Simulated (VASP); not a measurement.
Here is a VASP 6.6.1 calculation.

The input INCAR:

```
SYSTEM = Be
  ALGO = Normal
  EDIFF = 1E-8
  ENCUT = 520
  GGA = PE
  ISIF = 2
  ISMEAR = -1
  LASPH = .True.
  LCHARG = .False.
  LEFG = .True.
  LREAL = .False.
  LWAVE = .False.
  NBANDS = 9
  NELM = 100
  PREC = Accurate
  SIGMA = 0.08
```

File KPOINTS:

```
k-points
0
Gamma
  13 13 13
  0 0 0
```

POSCAR

```
Be
1.0
    0.0000000000      2.4646760917      2.4646760917
    2.4646760917      0.0000000000      2.4646760917
    2.4646760917      2.4646760917      0.0000000000
Be
2
Direct
    0.0000000000      0.0000000000      0.0000000000
    0.2500000000      0.2500000000      0.2500000000
```

Potentials or basis: VASP PAW PBE potentials, release 64 (Be).

Command:

```sh
$ cat potpaw_PBE.64/Be/POTCAR > POTCAR
$ mpirun -np 1 vasp_std > vasp.out
```

Problem. Estimate the pressure.

Solution. -0.8 GPa.

Problem. Estimate the band gap on the k mesh.

Solution. Zero (band 2 reaches 6.38 eV, above the bottom of band 3 at 0.39 eV).

Caveat: without QUAD_EFG the Cq values of the log hold for a quadrupole moment of 1 mb, not for the nuclei.

The VASP run behind this (2 atoms in its input) took 42 s (wall time) on one MPI rank of AMD EPYC 7R13. The host was shared, so the time is rough.
